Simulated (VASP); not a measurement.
Runs of VASP 6.6.1 on BeTe. The structure is that of space group F-43m (No. 216), or close to it. The cells are those of the table. 

```tsv
level	cell	k mesh	smearing	grid for exact exchange (PRECFOCK)	share of exact exchange	screening parameter	gap on the mesh (eV)	pressure (GPa)
r2SCAN	a = 4.240 Å, angles 60.0°, 2 atoms	8 × 8 × 8	gaussian 0.01 eV	-	-	-	2.73	-7.3
HSE06	a = 4.240 Å, angles 60.0°, 2 atoms	6 × 6 × 6	gaussian 0.01 eV	Normal	0.25	0.2079 1/Å	3.05	-8.0
PBE	a = 3.998, b = 3.998, c = 3.981 Å, angles 60.1, 60.1, 59.7°, 2 atoms	8 × 8 × 8	fermi-dirac 0.02 eV	-	-	-	1.96	0.7
r2SCAN	a = 3.998, b = 3.998, c = 3.981 Å, angles 60.1, 60.1, 59.7°, 2 atoms	8 × 8 × 8	gaussian 0.01 eV	-	-	-	2.32	0.5
r2SCAN	a = 4.081, b = 4.081, c = 4.000 Å, angles 60.7, 60.7, 58.7°, 2 atoms	8 × 8 × 8	gaussian 0.01 eV	-	-	-	2.30	(b)
PBE	a = 4.240 Å, angles 60.0°, 2 atoms	8 × 8 × 8	fermi-dirac 0.02 eV	-	-	-	(a)	-6.8
HSE06	a = 3.998, b = 3.998, c = 3.981 Å, angles 60.1, 60.1, 59.7°, 2 atoms	6 × 6 × 6	gaussian 0.01 eV	Normal	0.25	0.2079 1/Å	2.62	-0.6
PBE	a = 4.081, b = 4.081, c = 4.000 Å, angles 60.7, 60.7, 58.7°, 2 atoms	8 × 8 × 8	fermi-dirac 0.02 eV	-	-	-	1.95	-1.8
```

Alike in all rows: task single point; potentials or basis VASP PAW PBE potentials, release 64 (Be, Te); no spin polarisation; cutoff (eV) 520.

Problem. Fill in the values left out.

Solution. (a) 2.36; (b) -2.0.

Caveats: spin-orbit coupling is left out, which moves the levels of the heavy elements; the PAW data sets were made with another functional, which shifts forces and pressure a little (at least some runs); the cell stands under tension (at least some runs).

A k mesh can miss the band edges, and the runs leave out spin-orbit coupling on Te.

Wall time of the runs with 2 atoms in the input: PBE single point (3 runs), 18 to 49 s each; r2SCAN single point (3 runs), 85 s to 2.6 min each; HSE06 single point (2 runs), 17 to 52 min each. They ran on one MPI rank of Intel Xeon Platinum 8259CL (Skylake/Cascade Lake). Launch command: `mpirun -np 1 vasp_std > vasp.out`. The times give a sense of scale, and aren't a controlled comparison. The hosts were shared with other jobs, which can slow a run.
